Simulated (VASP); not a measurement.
# BiO5 (I4/m) in VASP: single point with PBE

Aim: the single point of BiO5 with PBE.

Program: VASP 6.6.1. These are calculated values, not measurements. Logs are shortened: lines on timing, memory, paths and dates and some standing lists are left out, and cuts for length are marked.

### Step 1. The cell of the first run

The structure is tetragonal, space group I4/m (No. 87). The conventional cell has a = 5.751 Å, b = 5.751 Å, c = 4.818 Å, α = 90.00°, β = 90.00°, γ = 90.00°. Bi (site symmetry 4/m) has 6 O at 2.41 to 2.46 Å within 3.2 Å. O (site symmetry m) has 1 O at 1.30 Å within 1.7 Å. Within 3.2 Å of O (site symmetry 4/m) lie 2 Bi at 2.41 Å and 4 O at 2.46 Å.

### Step 2. Single point, PBE

File INCAR:

```
SYSTEM = BiO5
PREC = Accurate
ENCUT = 600
EDIFF = 1E-6
ISMEAR = 0
SIGMA = 0.2
LREAL = .FALSE.
LASPH = .TRUE.
NELM = 120
ALGO = Normal
ISIF = 2
LWAVE = .FALSE.
LCHARG = .FALSE.
GGA = PE
NBANDS = 32
GGA_COMPAT = .FALSE.
```

File KPOINTS:

```
Automatic mesh
0
G
  5 5 5
  0 0 0
```

File POSCAR:

```
BiO5
1.0
   -2.8754095932      2.8754095932      2.4091233574
    2.8754095932     -2.8754095932      2.4091233574
    2.8754095932      2.8754095932     -2.4091233574
Bi O
1 5
Direct
    0.0000000000      0.0000000000      0.0000000000
    0.9196013922      0.4204378607      0.3400392528
    0.5795621393      0.9196013922      0.4991635315
    0.0803986078      0.5795621393      0.6599607472
    0.4204378607      0.0803986078      0.5008364685
    0.5000000000      0.5000000000      0.0000000000
```

Potentials or basis: VASP PAW PBE potentials, release 64 (Bi_d, O).

Command:

```
> cat potpaw_PBE.64/Bi_d/POTCAR potpaw_PBE.64/O/POTCAR > POTCAR
> mpirun -np 1 vasp_std > vasp.out
```

OUTCAR:

```text
SYSTEM = BiO5
   PREC = Accurate
   ENCUT = 600
   EDIFF = 1E-6
   ISMEAR = 0
   LREAL = .FALSE.
   LASPH = .TRUE.
   NELM = 120
   ISIF = 2
   GGA = PE

 ion  position               nearest neighbor table
   1  0.000  0.000  0.000-   6 2.41   6 2.41   2 2.46   4 2.46   3 2.46   5 2.46
   2  0.920  0.420  0.340-   4 1.30   1 2.46
   3  0.580  0.920  0.499-   5 1.30   1 2.46
   4  0.080  0.580  0.660-   2 1.30   1 2.46
   5  0.420  0.080  0.501-   3 1.30   1 2.46
   6  0.500  0.500  0.000-   1 2.41   1 2.41

  LATTYP: Found a body centered tetragonal cell.
 ALAT       =     5.7508191864
 C/A-ratio  =     0.8378365862

  Lattice vectors:

 A1 = (  -2.8754095932,   2.8754095932,   2.4091233574)
 A2 = (   2.8754095932,  -2.8754095932,   2.4091233574)
 A3 = (   2.8754095932,   2.8754095932,  -2.4091233574)

Analysis of symmetry for initial positions (statically):
=====================================================================
 Subroutine PRICEL returns:
 Original cell was already a primitive cell.

 Routine SETGRP: Setting up the symmetry group for a
 body centered tetragonal supercell.

 Subroutine GETGRP returns: Found  8 space group operations
 (whereof  8 operations were pure point group operations)
 out of a pool of 16 trial point group operations.

The static configuration has the point symmetry C_4h.

Analysis of symmetry for dynamics (positions and initial velocities):
=====================================================================
 Subroutine PRICEL returns:
 Original cell was already a primitive cell.

 Routine SETGRP: Setting up the symmetry group for a
 body centered tetragonal supercell.

 Subroutine GETGRP returns: Found  8 space group operations
 (whereof  8 operations were pure point group operations)
 out of a pool of 16 trial point group operations.

The dynamic configuration has the point symmetry C_4h.

 Subroutine INISYM returns: Found  8 space group operations
 (whereof  8 operations are pure point group operations),
 and found     1 'primitive' translations

----------------------------------------------------------------------------------------

                                     Primitive cell

  volume of cell :      79.6743

  direct lattice vectors                    reciprocal lattice vectors
    -2.875409593  2.875409593  2.409123357     0.000000000  0.173888270  0.207544374
     2.875409593 -2.875409593  2.409123357     0.173888270  0.000000000  0.207544374
     2.875409593  2.875409593 -2.409123357     0.173888270  0.173888270  0.000000000

  length of vectors
     4.726503571  4.726503571  4.726503571     0.270761515  0.270761515  0.245915150

  position of ions in fractional coordinates (direct lattice)
     0.000000000  0.000000000  0.000000000
     0.919601392  0.420437861  0.340039253
     0.579562139  0.919601392  0.499163532
     0.080398608  0.579562139  0.659960747
     0.420437861  0.080398608  0.500836468
     0.500000000  0.500000000  0.000000000

  ion indices of the primitive-cell ions
   primitive index   ion index
                 1           1
                 2           2
                 3           3
                 4           4
                 5           5
                 6           6

----------------------------------------------------------------------------------------

 KPOINTS: Automatic mesh

Automatic generation of k-mesh.
 Grid dimensions read from file:
 generate k-points for:    5    5    5

 Generating k-lattice:

  Cartesian coordinates                     Fractional coordinates (reciprocal lattice)
     0.000000000  0.034777654  0.041508875     0.200000000  0.000000000 -0.000000000
     0.034777654  0.000000000  0.041508875     0.000000000  0.200000000 -0.000000000
     0.034777654  0.034777654  0.000000000     0.000000000  0.000000000  0.200000000

  Length of vectors
     0.054152303  0.054152303  0.049183030

  Shift w.r.t. Gamma in fractional coordinates (k-lattice)
     0.000000000  0.000000000  0.000000000

 Subroutine IBZKPT returns following result:
 ===========================================

 Found     21 irreducible k-points:

 Following reciprocal coordinates:
            Coordinates               Weight
  0.000000  0.000000  0.000000      1.000000
  0.200000  0.000000 -0.000000      8.000000
  0.400000  0.000000 -0.000000      8.000000
  0.200000  0.200000 -0.000000      8.000000
  0.400000  0.200000 -0.000000      8.000000
 -0.200000 -0.400000  0.000000      8.000000
[... 13 lines left out ...]
 -0.400000  0.400000  0.400000      4.000000
 -0.400000 -0.400000  0.400000      2.000000
   k-points           NKPTS =     21   k-points in BZ     NKDIM =     21   number of bands    NBANDS=     32
   number of dos      NEDOS =    301   number of ions     NIONS =      6
   total plane-waves  NPLWV =  64000
   dimension x,y,z NGX =    40 NGY =   40 NGZ =   40
   dimension x,y,z NGXF=    80 NGYF=   80 NGZF=   80
   ions per type =               1   5
   NGX,Y,Z   is equivalent  to a cutoff of  14.07, 14.07, 14.07 a.u.
   NGXF,Y,Z  is equivalent  to a cutoff of  28.14, 28.14, 28.14 a.u.
 SYSTEM =  BiO5
   PREC   = accura    normal or accurate (medium, high low for compatibility)
   ISTART =      0    job   : 0-new  1-cont  2-samecut
   ICHARG =      2    charge: 1-file 2-atom 10-const
   ISPIN  =      1    spin polarized calculation?
   LNONCOLLINEAR =      F non collinear calculations
   LSORBIT =      F    spin-orbit coupling
   LASPH  =      T    aspherical Exc in radial PAW
   ENCUT  =  600.0 eV  44.10 Ry    6.64 a.u.   9.44  9.44  9.44*2*pi/ulx,y,z
   NELM   =    120;   NELMIN=  2; NELMDL= -5     # of ELM steps
   EDIFF  = 0.1E-05   stopping-criterion for ELM
   LREAL  =      F    real-space projection
   EDIFFG = 0.1E-04   stopping-criterion for IOM
   NSW    =      0    number of steps for IOM
   IBRION =     -1    ionic relax: 0-MD 1-quasi-New 2-CG
   NFREE  =      0    steps in history (QN), initial steepest desc. (CG)
   ISIF   =      2    stress and relaxation
   ISYM   =      2    0-nonsym 1-usesym 2-fastsym
   POTIM  = 0.5000    time-step for ionic-motion
   TEBEG  =    0.0;   TEEND  =   0.0 temperature during run
   PSTRESS=    0.0 pullay stress
   NELECT =      45.0000    total number of electrons
   NUPDOWN=      -1.0000    fix difference up-down
   EMIN   =  10.00;   EMAX   =-10.00  energy-range for DOS
   EFERMI =   0.00;   METHOD = LEGACY
   ISMEAR =     0;   SIGMA  =   0.20  broadening in eV -4-tet -1-fermi 0-gaus
   EFERMI_NEDOS =   21; number of points for ismear=-14 and -15
   IALGO  =     38    algorithm
   IMIX   =      4    mixing-type and parameters
     AMIX     =   0.40;   BMIX     =  1.00
     AMIX_MAG =   1.60;   BMIX_MAG =  1.00
  volume/ion in A,a.u.               =      13.28        89.61
  Fermi-wavevector in a.u.,A,eV,Ry     =   1.353234  2.557241 24.915557  1.831242
  Thomas-Fermi vector in A             =   2.480506
   LORBIT       =      0    0 simple, 1 ext, 2 COOP (PROOUT), +10 PAW based schemes
   GGA     = PE    functional components
   LHFCALC =     F    Hartree Fock is set to
   AEXX    =    0.0000 exact exchange contribution
   IVDW    =     0    specifies the selected vdW correction
   LEPSILON=     F    determine dielectric tensor
   LRPA    =     F    only Hartree local field effects (RPA)
 non-spin polarized calculation
 Gauss-broadening in eV      SIGMA  =   0.20
  energy-cutoff  :      600.00
  volume of cell :       79.67
 maximum number of plane-waves:      2686
 NGX is ok and might be reduce to    40
   NGX = 19   NGY = 19   NGZ = 19

 number of electron      45.0000011 magnetization

 Free energy of the ion-electron system (eV)
  ---------------------------------------------------
  ext. energy  EPLUGINS =         0.00000000
  ---------------------------------------------------
  free energy    TOTEN  =       -27.85947659 eV

  energy without entropy =      -27.68347154  energy(sigma->0) =      -27.77147406

 E-fermi :   3.5474     XC(G=0): -10.0674

 val. band max:        3.5412900319   @ k =   0.2000   0.2000  -0.0000
 cond. band min:       3.5622980698   @ k =   0.4000   0.0000  -0.0000
 fundamental gap:      0.0210080379
 Fermi energy:         3.5473847736

 k-point     1 :       0.0000    0.0000    0.0000
  band No.  band energies     occupation
      1     -21.1784      2.00000
      2     -20.4855      2.00000
      3     -19.6024      2.00000
      4     -19.4571      2.00000
      5     -19.4571      2.00000
      6     -19.4504      2.00000
[... 24 lines left out ...]
     31      13.2096      0.00000
     32      13.8084      0.00000

 k-point     2 :       0.2000    0.0000   -0.0000
  band No.  band energies     occupation
      1     -21.1000      2.00000
      2     -20.5339      2.00000
      3     -19.6017      2.00000
      4     -19.4702      2.00000
      5     -19.4571      2.00000
      6     -19.4565      2.00000
[... 24 lines left out ...]
     31      13.8569      0.00000
     32      14.2359      0.00000

 k-point     3 :       0.4000    0.0000   -0.0000
  band No.  band energies     occupation
      1     -20.9079      2.00000
      2     -20.6757      2.00000
      3     -19.6016      2.00000
      4     -19.5447      2.00000
      5     -19.4570      2.00000
      6     -19.4561      2.00000
[... 24 lines left out ...]
     31      14.4845      0.00000
     32      15.3190      0.00000

 k-point     4 :       0.2000    0.2000   -0.0000
  band No.  band energies     occupation
      1     -20.9094      2.00000
      2     -20.6979      2.00000
      3     -19.6010      2.00000
      4     -19.5060      2.00000
      5     -19.4567      2.00000
      6     -19.4562      2.00000
[... 549 lines left out ...]
     31      14.7579      0.00000
     32      14.9024      0.00000

 k-point    20 :      -0.4000    0.4000    0.4000
  band No.  band energies     occupation
      1     -21.1630      2.00000
      2     -20.4297      2.00000
      3     -19.5980      2.00000
      4     -19.5015      2.00000
      5     -19.4534      2.00000
      6     -19.4533      2.00000
[... 24 lines left out ...]
     31      15.1985      0.00000
     32      16.1223      0.00000

 k-point    21 :      -0.4000   -0.4000    0.4000
  band No.  band energies     occupation
      1     -21.1117      2.00000
      2     -20.5187      2.00000
      3     -19.5974      2.00000
      4     -19.4694      2.00000
      5     -19.4541      2.00000
      6     -19.4541      2.00000
[... 24 lines left out ...]
     31      16.1314      0.00000
     32      16.1314      0.00000

------------------------ aborting loop because EDIFF is reached ----------------------------------------

  FORCE on cell =-STRESS in cart. coord.  units (eV):
  Direction    XX          YY          ZZ          XY          YZ          ZX
  --------------------------------------------------------------------------------------
  -------------------------------------------------------------------------------------
  Total        0.4397765      0.4397765      0.2200904      0.0000003      0.0000000      0.0000000
  in kB        8.8434983      8.8434983      4.4258137      0.0000057      0.0000000      0.0000000
  external PRESSURE =       7.3709368 kB  Pullay stress =       0.0000000 kB

 VOLUME and BASIS-vectors are now :
 -----------------------------------------------------------------------------
  energy-cutoff  :      600.00
  volume of cell :       79.67
      direct lattice vectors                 reciprocal lattice vectors
    -2.875409593  2.875409593  2.409123357     0.000000000  0.173888270  0.207544374
     2.875409593 -2.875409593  2.409123357     0.173888270  0.000000000  0.207544374
     2.875409593  2.875409593 -2.409123357     0.173888270  0.173888270  0.000000000

 POSITION                                       TOTAL-FORCE (eV/Angst)
 -----------------------------------------------------------------------------------
      0.00000      0.00000      0.00000        -0.000000     -0.000000     -0.000000
     -0.45755      2.41305      2.40912        -0.397685     -0.378816     -0.000000
      2.41305      0.45755      2.40912        -0.378816      0.397685      0.000000
      3.33296      0.46236     -0.00000         0.397685      0.378816      0.000000
      0.46236      2.41786     -0.00000         0.378816     -0.397685     -0.000000
      0.00000      0.00000      2.40912        -0.000000     -0.000000     -0.000000
 -----------------------------------------------------------------------------------
    total drift:                               -0.000000     -0.000000      0.000000

  FREE ENERGIE OF THE ION-ELECTRON SYSTEM (eV)
  ---------------------------------------------------
  free  energy   TOTEN  =       -27.8594765854 eV

  energy  without entropy=      -27.6834715429  energy(sigma->0) =      -27.77147406
```

Run time: 41 s. Hardware: 1 thread of Intel Xeon 6975P-C (Granite Rapids), shared host; peak memory 0.25 GiB.

Results:

- Free energy: -27.8595 eV
- Pressure: 0.7 GPa
- Largest force: 0.549 eV/Å
- Band gap on the k mesh: zero (an odd number of electrons rules out a gap without spin polarisation)

Forces on the atoms (eV/Å):
```
Bi   0.000  0.000  0.000
O   -0.398 -0.379  0.000
O   -0.379  0.398  0.000
O    0.398  0.379  0.000
O    0.379 -0.398  0.000
O    0.000  0.000  0.000
```

Stress tensor (GPa, compression positive):
```
0.88 0.00 0.00
0.00 0.88 0.00
0.00 0.00 0.44
```

Levels at points of the mesh, in eV from the Fermi level:
| k point | band 19 | band 20 | band 21 | band 22 | band 23 | band 24 | band 25 | band 26 | band 27 | band 28 |
| --- | --- | --- | --- | --- | --- | --- | --- | --- | --- | --- |
| (0.00, 0.00, 0.00) | -1.03 | -1.03 | -0.68 | -0.46 | -0.46 | 0.39 | 3.34 | 3.34 | 6.24 | 8.15 |

Caveat: spin-orbit coupling is left out, which moves the levels of the heavy elements; an odd number of electrons without spin polarisation forces a metal; a magnetic or distorted state may lie lower.
